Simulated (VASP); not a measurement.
Write the native input for VASP 6.6.1 that does the following.

```yaml
Task: single point
Functional: r2SCAN
Potentials_or_basis: VASP PAW PBE potentials, release 64 (Si, C)
Cutoff: 660 eV
k_mesh: 3 × 3 × 3
Occupations: gaussian, width 0.01 eV
Spin: no spin polarisation
Dipole_correction: no
Further_INCAR_settings: LREAL = Auto; ALGO = Normal; EDIFF = 1e-06; NBANDS = 141
```

The system is SiC.

```
Si C
1.0
     0.00000    6.53099    6.53099
     6.53099    0.00000    6.53099
     6.53099    6.53099    0.00000
Si C
27 27
Cartesian
  1.0975 1.0648 1.1265
  3.2687 3.3180 1.1467
  5.4046 5.4488 1.0776
  3.2539 1.0376 3.2127
  5.4705 3.2845 3.2700
  7.5172 5.3881 3.1891
  5.4467 1.1108 5.4429
  7.5745 3.2208 5.4086
  9.7386 5.3627 5.3587
  1.1205 3.3043 3.2426
  3.2646 5.4562 3.2421
  5.4176 7.7147 3.2495
  3.3180 3.2582 5.4759
  5.4759 5.4957 5.4126
  7.6242 7.6096 5.4489
  5.4868 3.3077 7.5963
  7.5696 5.4312 7.6248
  9.8135 7.6142 7.5685
  1.1464 5.4783 5.4682
  3.3232 7.6262 5.4293
  5.4084 9.7631 5.3977
  3.2343 5.4198 7.6308
  5.4128 7.5827 7.5851
  7.6466 9.7888 7.6371
  5.4681 5.4420 9.8078
  7.5959 7.6042 9.7799
  9.7617 9.7858 9.7935
  -0.0147 0.0207 0.0207
  2.2080 2.1968 0.0525
  4.2736 4.2989 -0.0501
  2.1412 -0.0468 2.1699
  4.2857 2.0961 2.1418
  6.4913 4.4077 2.1459
  4.3770 0.0084 4.3985
  6.5390 2.2059 4.3305
  8.6937 4.2267 4.3486
  0.0096 2.1002 2.1512
  2.1848 4.3318 2.1426
  4.3489 6.5664 2.1901
  2.1649 2.1652 4.3415
  4.2485 4.2965 4.1980
  6.5678 6.5542 4.3592
  4.3918 2.2577 6.5181
  6.4775 4.3325 6.5159
  8.6859 6.5376 6.4777
  -0.0054 4.3479 4.3451
  2.1629 6.5286 4.3522
  4.2970 8.6396 4.3178
  2.2080 4.3202 6.4658
  4.3560 6.5774 6.5236
  6.4697 8.6820 6.4826
  4.3935 4.3622 8.6999
  6.5199 6.5276 8.7461
  8.7107 8.7225 8.7663
```

One way to write it, as run:

POSCAR

```
SiC
1.0
    0.0000000000      6.5309910000      6.5309910000
    6.5309910000      0.0000000000      6.5309910000
    6.5309910000      6.5309910000      0.0000000000
Si C
27 27
Direct
    0.0837430000      0.0887470000      0.0793000000
    0.0915610000      0.0840160000      0.4164810000
    0.0858800000      0.0791160000      0.7484120000
    0.0762880000      0.4156330000      0.0825870000
    0.0829890000      0.4176980000      0.4199190000
    0.0811520000      0.4071530000      0.7438530000
    0.0847530000      0.7486470000      0.0853230000
    0.0807690000      0.7473820000      0.4123950000
    0.0752370000      0.7452630000      0.7458720000
    0.4154400000      0.0810590000      0.0905050000
    0.4159940000      0.0804280000      0.4194400000
    0.4246360000      0.0729170000      0.7566050000
    0.4146490000      0.4237980000      0.0842410000
    0.4159020000      0.4128600000      0.4255810000
    0.4160320000      0.4182800000      0.7491140000
    0.4147270000      0.7483850000      0.0917370000
    0.4200270000      0.7474490000      0.4115810000
    0.4110540000      0.7478080000      0.7547970000
    0.7502840000      0.0869880000      0.0885380000
    0.7450860000      0.0862310000      0.4226090000
    0.7466190000      0.0798520000      0.7482640000
    0.7515160000      0.4168790000      0.0783420000
    0.7468230000      0.4145750000      0.4142050000
    0.7486880000      0.4206710000      0.7501410000
    0.7488690000      0.7528570000      0.0843940000
    0.7493570000      0.7480990000      0.4149610000
    0.7516240000      0.7479210000      0.7467470000
    0.0042980000     -0.0011220000     -0.0011330000
    0.0031590000      0.0048800000      0.3332000000
   -0.0018970000     -0.0057700000      0.6601340000
   -0.0013870000      0.3336330000     -0.0057840000
   -0.0036650000      0.3316020000      0.3246060000
    0.0047700000      0.3237990000      0.6701250000
    0.0022840000      0.6711940000     -0.0009980000
   -0.0001950000      0.6632640000      0.3379610000
   -0.0090640000      0.6749050000      0.6562370000
    0.3247350000      0.0046420000     -0.0031680000
    0.3284060000     -0.0003420000      0.3348640000
    0.3374390000     -0.0020940000      0.6679870000
    0.3324000000      0.3323460000     -0.0008660000
    0.3250570000      0.3177180000      0.3328010000
    0.3326920000      0.3347730000      0.6708610000
    0.3356290000      0.6623990000      0.0100640000
    0.3346250000      0.6630630000      0.3287530000
    0.3314560000      0.6603900000      0.6695630000
    0.6659360000     -0.0006270000     -0.0001970000
    0.6674190000     -0.0010280000      0.3322080000
    0.6630200000     -0.0018940000      0.6598360000
    0.6567130000      0.3333000000      0.0047810000
    0.6694960000      0.3293670000      0.3376030000
    0.6656650000      0.3269320000      0.6636910000
    0.6636490000      0.6684410000      0.0042760000
    0.6701770000      0.6689980000      0.3293070000
    0.6720350000      0.6702230000      0.6635270000
```

INCAR.step1

```
SYSTEM = SiC
ALGO     = Normal         ! electronic algorithm
EDIFF    = 1E-5           ! SCF threshold, eV
ENCUT    = 660            ! plane-wave cutoff, eV
GGA      = PE             ! functional
GGA_COMPAT= .False.      
ISMEAR   = 0              ! smearing method
KPAR     = 4            
LASPH    = .True.         ! aspherical terms in the spheres
LCHARG   = .False.        ! write CHGCAR
LREAL    = Auto         
LWAVE    = .True.         ! write WAVECAR
NBANDS   = 141            ! bands
NELM     = 120            ! most SCF steps
PREC     = Accurate       ! precision mode
SIGMA    = 0.01           ! smearing width, eV
```

INCAR.step2

```
SYSTEM = SiC
ALGO     = Normal         ! electronic algorithm
EDIFF    = 1E-6           ! SCF threshold, eV
ENCUT    = 660            ! plane-wave cutoff, eV
GGA_COMPAT= .False.      
ISIF     = 2              ! what is computed and relaxed
ISMEAR   = 0              ! smearing method
ISTART   = 1            
KPAR     = 4            
LASPH    = .True.         ! aspherical terms in the spheres
LCHARG   = .True.         ! write CHGCAR
LMIXTAU  = .True.       
LREAL    = Auto         
LVHAR    = .True.       
LWAVE    = .False.        ! write WAVECAR
METAGGA  = R2SCAN         ! meta-GGA
NBANDS   = 141            ! bands
NELM     = 120            ! most SCF steps
PREC     = Accurate       ! precision mode
SIGMA    = 0.01           ! smearing width, eV
```

KPOINTS

```
k-points
0
Gamma
  3 3 3
  0 0 0
```

Potentials or basis: VASP PAW PBE potentials, release 64 (Si, C).

Run with:

```bash
$ cat potpaw_PBE.64/Si/POTCAR potpaw_PBE.64/C/POTCAR > POTCAR
$ cp INCAR.step1 INCAR
$ mpirun -np 4 vasp_std > vasp.out
$ cp INCAR.step2 INCAR
$ mpirun -np 4 vasp_std > vasp.out
```

It gave:

- Pressure: 1.3 GPa
- Largest force: 3.798 eV/Å
- Band gap on the k mesh: 1.64 eV

Caveat: the PAW data sets were made with another functional, which shifts forces and pressure a little.

Run time: 43 min on 4 MPI ranks on Intel(R) Xeon(R) 6975P-C (Granite Rapids), on a shared host, peak memory 1.8 GiB a rank.
